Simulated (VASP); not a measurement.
# C18F in VASP: further runs, part 2 of 2

VASP 6.6.1. The steps go on from the part before.

## 3. Single point, PBE, collinear spin, zero start

INCAR

```
SYSTEM = C18F
PREC = Accurate
ENCUT = 520
EDIFF = 1E-6
ISMEAR = 0
SIGMA = 0.05
LREAL = Auto
LASPH = .True.
NELM = 150
ALGO = Normal
ISIF = 2
LWAVE = .False.
LCHARG = .False.
ISPIN = 2
MAGMOM = 0 0 0 0 0 0 0 0 0 0 0 0 0 0 0 0 0 0 0
LORBIT = 11
GGA = PE
NBANDS = 58
```

KPOINTS

```
Automatic mesh
0
Gamma
  2 2 1
  0 0 0
```

POSCAR

```
C18F
1.0
    7.3980000000      0.0000000000      0.0000000000
   -3.6990000000      6.4068560000      0.0000000000
    0.0000000000      0.0000000000     12.0000000000
C F
18 1
Direct
   -0.0000635812     -0.0040011825      0.0781067500
    0.2227422029      0.1082805669      0.0792287500
   -0.0000608749      0.3303518918      0.0779919167
    0.2227448294      0.4408859821      0.0791711667
    0.0002720756      0.6632967871      0.1111406667
    0.2245324393      0.7754725563      0.0838595833
    0.3332683560     -0.0039947831      0.0780837500
    0.5559048750      0.1077275656      0.0745635833
    0.3336120008      0.3300188111      0.0786870000
    0.5553490580      0.4408881673      0.0792006667
    0.3332760004      0.6636893353      0.0780650000
    0.5559115243      0.7746189395      0.0745970833
    0.6669439426     -0.0033097357      0.0742704167
    0.8890173098      0.1077221027      0.0745585833
    0.6676199195      0.3303579790      0.0780133333
    0.8881507219      0.4390957125      0.0837639167
    0.6676265689      0.6636913644      0.0781091667
    0.8881503019      0.7754674055      0.0839195833
    1.0002539264      0.6629320216      0.2421684167
```

Potentials or basis: VASP PAW PBE potentials, release 64 (C, F).

Started as:

```
> cat potpaw_PBE.64/C/POTCAR potpaw_PBE.64/F/POTCAR > POTCAR
> mpirun -np 1 vasp_std > vasp.out
```

OUTCAR:

```text
SYSTEM = C18F
   PREC = Accurate
   ENCUT = 520
   EDIFF = 1E-6
   ISMEAR = 0
   LREAL = Auto
   LASPH = .True.
   NELM = 150
   ISIF = 2
   ISPIN = 2
   LORBIT = 11
   GGA = PE

 ion  position               nearest neighbor table
   1  1.000  0.996  0.078-  18 1.41  14 1.43   2 1.43
   2  0.223  0.108  0.079-   9 1.42   7 1.43   1 1.43
   3  1.000  0.330  0.078-  16 1.41  14 1.43   4 1.43
   4  0.223  0.441  0.079-   9 1.42  11 1.43   3 1.43
   5  0.000  0.663  0.111-  16 1.47   6 1.47  18 1.47  19 1.57
   6  0.225  0.775  0.084-  11 1.41   7 1.41   5 1.47
   7  0.333  0.996  0.078-   6 1.41   8 1.43   2 1.43
   8  0.556  0.108  0.075-  13 1.42  15 1.43   7 1.43
   9  0.334  0.330  0.079-   4 1.42  10 1.42   2 1.42
  10  0.555  0.441  0.079-   9 1.42  15 1.43  17 1.43
  11  0.333  0.664  0.078-   6 1.41  12 1.43   4 1.43
  12  0.556  0.775  0.075-  13 1.42  11 1.43  17 1.43
  13  0.667  0.997  0.074-  12 1.42  14 1.42   8 1.42
  14  0.889  0.108  0.075-  13 1.42   3 1.43   1 1.43
  15  0.668  0.330  0.078-  16 1.41   8 1.43  10 1.43
  16  0.888  0.439  0.084-  15 1.41   3 1.41   5 1.47
  17  0.668  0.664  0.078-  18 1.41  12 1.43  10 1.43
[... 671 lines left out ...]

 VOLUME and BASIS-vectors are now :
 -----------------------------------------------------------------------------
  energy-cutoff  :      520.00
  volume of cell :      568.78
      direct lattice vectors                 reciprocal lattice vectors
     7.398000000  0.000000000  0.000000000     0.135171668  0.078041398  0.000000000
    -3.699000000  6.406856000  0.000000000     0.000000000  0.156082796  0.000000000
     0.000000000  0.000000000 12.000000000     0.000000000  0.000000000  0.083333333

 POSITION                                       TOTAL-FORCE (eV/Angst)
 -----------------------------------------------------------------------------------
      3.71333      6.38122      0.93728         0.009254      0.006319      0.003205
      1.24732      0.69374      0.95074        -0.006058     -0.007077      0.006813
      6.17558      2.11652      0.93590         0.016941      0.002318      0.004679
      0.01703      2.82469      0.95005        -0.003628      0.004368      0.004075
     -2.45152      4.24965      1.33369         0.002459      0.004453     -0.111782
     -1.20738      4.96834      1.00631        -0.032764     -0.012339      0.000175
[... 11 lines left out ...]
      3.70208      4.96831      1.00703         0.027017     -0.012235     -0.001521
     -2.45031      4.24731      2.90602        -0.004185      0.003636      0.127894
 -----------------------------------------------------------------------------------
    total drift:                                0.013508      0.000008     -0.003952

  FREE ENERGIE OF THE ION-ELECTRON SYSTEM (eV)
  ---------------------------------------------------
  free  energy   TOTEN  =      -168.4911916492 eV

  energy  without entropy=     -168.4911916492  energy(sigma->0) =     -168.49119165

 total charge

# of ion       s       p       d       tot
------------------------------------------
    1        0.865   1.778   0.000   2.642
    2        0.861   1.788   0.000   2.649
    3        0.865   1.778   0.000   2.642
    4        0.861   1.788   0.000   2.649
    5        0.835   1.671   0.000   2.506
    6        0.862   1.779   0.000   2.641
[... 11 lines left out ...]
   18        0.862   1.779   0.000   2.641
   19        1.753   4.293   0.000   6.046
--------------------------------------------------
tot         17.265  36.229   0.000  53.494

 magnetization (x)

# of ion       s       p       d       tot
------------------------------------------
    1        0.000   0.000   0.000   0.000
    2       -0.000  -0.000   0.000  -0.000
    3       -0.000   0.000   0.000   0.000
    4       -0.000   0.000   0.000  -0.000
    5        0.000   0.000   0.000   0.000
    6        0.000   0.000   0.000   0.000
[... 11 lines left out ...]
   18        0.000   0.000   0.000   0.000
   19       -0.000  -0.000   0.000  -0.000
--------------------------------------------------
tot          0.000  -0.000   0.000   0.000
```

OSZICAR:

```text
N       E                     dE             d eps       ncg     rms          rms(c)
DAV:   1     0.656509328756E+03    0.65651E+03   -0.31704E+04   936   0.108E+03
[... 17 lines left out ...]
DAV:  19    -0.168491109822E+03   -0.80139E-04   -0.45375E-06   896   0.615E-03    0.238E-03
DAV:  20    -0.168491159476E+03   -0.49654E-04   -0.27630E-06   832   0.472E-03    0.119E-03
DAV:  21    -0.168491181088E+03   -0.21612E-04   -0.19116E-06   880   0.324E-03    0.114E-03
DAV:  22    -0.168491185803E+03   -0.47151E-05   -0.43352E-07   704   0.163E-03    0.714E-04
DAV:  23    -0.168491189122E+03   -0.33189E-05   -0.26405E-07   640   0.129E-03    0.292E-04
DAV:  24    -0.168491190676E+03   -0.15540E-05   -0.94734E-08   640   0.791E-04    0.199E-04
DAV:  25    -0.168491191649E+03   -0.97330E-06   -0.47054E-08   672   0.525E-04
   1 F= -.16849119E+03 E0= -.16849119E+03  d E =-.112559E-15  mag=    -0.0000
```

stdout:

```text
POSCAR found type information on POSCAR C F
 POSCAR found :  2 types and      19 ions
 scaLAPACK will be used
 LDA part: xc-table for (Slater+PW92), standard interpolation
 POSCAR, INCAR and KPOINTS ok, starting setup
 FFT: planning ... GRIDC
 FFT: planning ... GRID_SOFT
 FFT: planning ... GRID
 WAVECAR not read
 entering main loop
```

Run time: 9.3 min. Hardware: 1 thread of Intel Xeon Platinum 8259CL at 2.50GHz (Skylake/Cascade Lake), shared host; peak memory 0.86 GiB.

Results:

* Free energy: -168.4912 eV
* Largest force: 0.128 eV/Å
* Net moment: 0.00 μB per cell
* Valence electrons inside the program's atomic spheres: C 2.64, 2.65, 2.51 (each value once); F 6.05

Forces in eV/Å, atoms in the order of the input:
```
C    0.009  0.006  0.003
C   -0.006 -0.007  0.007
C    0.017  0.002  0.005
C   -0.004  0.004  0.004
C    0.002  0.004 -0.112
C   -0.033 -0.012  0.000
C   -0.008  0.008 -0.001
C    0.004 -0.006 -0.014
C    0.000  0.002  0.000
C    0.002  0.000  0.003
C    0.013 -0.011 -0.003
C    0.001 -0.006 -0.006
C    0.001  0.004 -0.003
C    0.004  0.000 -0.010
C   -0.015 -0.003  0.001
C   -0.001  0.031  0.001
C   -0.010 -0.010 -0.002
C    0.027 -0.012 -0.002
F   -0.004  0.004  0.128
```

Caveat: the k points lie up to 0.49 Å⁻¹ apart; there is no dipole correction, which matters where the two faces differ; no moment was typed at the start, so none could form.

## 4. Single point, PBE, collinear spin

INCAR

```
  PREC = Accurate
  ENCUT = 520
  EDIFF = 1E-6
  ISMEAR = 0
  SIGMA = 0.05
  LREAL = Auto
  LASPH = T
  NELM = 150
  ALGO = Normal
  ISIF = 2
  LWAVE = F
  LCHARG = F
  ISPIN = 2
  MAGMOM = 0 0 0 0 0 0 0 0 0 0 0 0 0 0 0 0 0 0 1
  LORBIT = 11
  GGA = PE
  NBANDS = 58
```

KPOINTS

```
regular mesh
0
Gamma
  2 2 1
```

POSCAR

```
C18F
1.0
    7.3980000000      0.0000000000      0.0000000000
   -3.6990000000      6.4068560000      0.0000000000
    0.0000000000      0.0000000000     12.0000000000
C F
18 1
Direct
   -0.0000649259     -0.0039947411      0.0780837585
    0.2225715032      0.1077275352      0.0745635852
    0.0002786526      0.3300188101      0.0786870211
    0.2220157007      0.4408882378      0.0792006998
   -0.0000573196      0.6636892950      0.0780649981
    0.2225782650      0.7746189409      0.0745970668
    0.3336106110     -0.0033097183      0.0742703870
    0.5556840120      0.1077221475      0.0745586159
    0.3342865061      0.3303579113      0.0780133160
    0.5548173875      0.4390956550      0.0837639546
    0.3342932447      0.6636913524      0.0781091532
    0.5548170122      0.7754674371      0.0839195678
    0.6666031286     -0.0040012010      0.0781067275
    0.8894088364      0.1082805713      0.0792287605
    0.6666057892      0.3303518337      0.0779918789
    0.8894115572      0.4408860269      0.0791711804
    0.6669388242      0.6632968061      0.1111406929
    0.8911991314      0.7754725898      0.0838595816
    0.6669205837      0.6629320103      0.2421684544
```

Started as:

```
> cat potpaw_PBE.64/C/POTCAR potpaw_PBE.64/F/POTCAR > POTCAR
> mpirun -np 1 vasp_std > vasp.out
```

It took 10 min on 1 thread of Intel Xeon Platinum 8259CL at 2.50GHz (Skylake/Cascade Lake), shared host; peak memory 0.86 GiB.

It converged, with:

```yaml
Free_energy: -168.4916 eV
Largest_force: 0.129 eV/Å
Net_moment: 0.00 μB per cell
Valence_electrons_inside_the_program's_atomic_spheres: C 2.64, 2.65, 2.51 (each value once); F 6.05
```

Forces on the atoms (eV/Å):
```
C    0.003  0.005  0.004
C    0.004  0.001 -0.010
C    0.003  0.001  0.004
C    0.006  0.003  0.001
C    0.005 -0.002  0.003
C    0.003  0.001 -0.008
C    0.001  0.002 -0.003
C    0.003 -0.004 -0.013
C   -0.014  0.000  0.000
C   -0.007  0.023  0.002
C   -0.007 -0.010 -0.004
C    0.020 -0.015 -0.003
C    0.002  0.005 -0.003
C   -0.002 -0.004  0.004
C    0.006 -0.002  0.001
C   -0.003  0.002  0.006
C    0.000  0.001 -0.113
C   -0.021 -0.010  0.002
F   -0.003  0.004  0.129
```

Levels at points of the mesh, in eV from the Fermi level:
Spin up:
```
           k point  band 36  band 37  band 38  band 39  band 40  band 41  band 42  band 43  band 44  band 45
(0.00, 0.00, 0.00)    -2.41    -2.41    -2.16     0.39     0.53     0.53     1.80     4.05     5.23     5.23
(0.50, 0.00, 0.00)    -2.22    -2.13    -2.03    -1.86    -0.29     2.28     2.88     2.98     3.08     4.20
(0.00, 0.50, 0.00)    -2.22    -2.13    -2.03    -1.86    -0.29     2.28     2.88     2.98     3.08     4.20
(0.50, 0.50, 0.00)    -2.22    -2.13    -2.03    -1.86    -0.29     2.28     2.88     2.98     3.08     4.20
```
Spin down:
```csv
k point,band 36,band 37,band 38,band 39,band 40,band 41,band 42,band 43,band 44,band 45
"(0.00, 0.00, 0.00)",-2.41,-2.41,-2.16,0.39,0.53,0.53,1.80,4.05,5.23,5.23
"(0.50, 0.00, 0.00)",-2.22,-2.13,-2.03,-1.86,-0.29,2.28,2.88,2.98,3.08,4.20
"(0.00, 0.50, 0.00)",-2.22,-2.13,-2.03,-1.86,-0.29,2.28,2.88,2.98,3.08,4.20
"(0.50, 0.50, 0.00)",-2.22,-2.13,-2.03,-1.86,-0.29,2.28,2.88,2.98,3.08,4.20
```

Caveat: the k points lie up to 0.49 Å⁻¹ apart; there is no dipole correction, which matters where the two faces differ.
